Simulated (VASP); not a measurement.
GaAs (zincblende type): single point with LDA

The system is GaAs (zincblende type).

```xyz
2
Lattice="0.0000 2.8017 2.8017 2.8017 0.0000 2.8017 2.8017 2.8017 0.0000" Properties=species:S:1:pos:R:3 pbc="T T T"
Ga    0.0000    0.0000    0.0000
As    1.4009    1.4009    1.4009
```

| Quantity | Value |
| --- | --- |
| Program | VASP 6.6.1 |
| Task | single point |
| Functional | LDA |
| Potentials or basis | VASP PAW LDA potentials, release 64 (Ga_d, As) |
| Cutoff | 400 eV |
| k mesh | 13 × 13 × 13 |
| Occupations | fermi-dirac, width 0.08 eV |
| Spin | no spin polarisation |
| Dipole correction | no |
| k mesh for the DOS | 20 × 20 × 20 |
| Occupations for the DOS | tetrahedron |
| Further INCAR settings | ALGO = Normal; EDIFF = 1e-06; NBANDS = 16 |

```yaml
Valence_electrons_inside_the_program's_atomic_spheres: Ga 11.73; As 2.86
```

Levels at points of the mesh, in eV from the valence-band top:
| k point | band 5 | band 6 | band 7 | band 8 | band 9 | band 10 | band 11 | band 12 | band 13 | band 14 |
| --- | --- | --- | --- | --- | --- | --- | --- | --- | --- | --- |
| (0.00, 0.00, 0.00) | -14.89 | -12.96 | 0.00 | 0.00 | 0.00 | 0.54 | 3.68 | 3.68 | 3.68 | 7.43 |
| (0.50, 0.00, 0.00) | -14.88 | -11.11 | -6.84 | -1.19 | -1.19 | 0.94 | 4.59 | 4.59 | 7.59 | 10.41 |
| (0.50, 0.50, 0.00) | -14.87 | -10.34 | -7.00 | -2.78 | -2.78 | 1.30 | 1.54 | 10.26 | 10.26 | 11.04 |

Wall time 2 min on 1 thread of Intel Xeon 8481C, with other jobs on the host, peak memory 0.24 GiB.
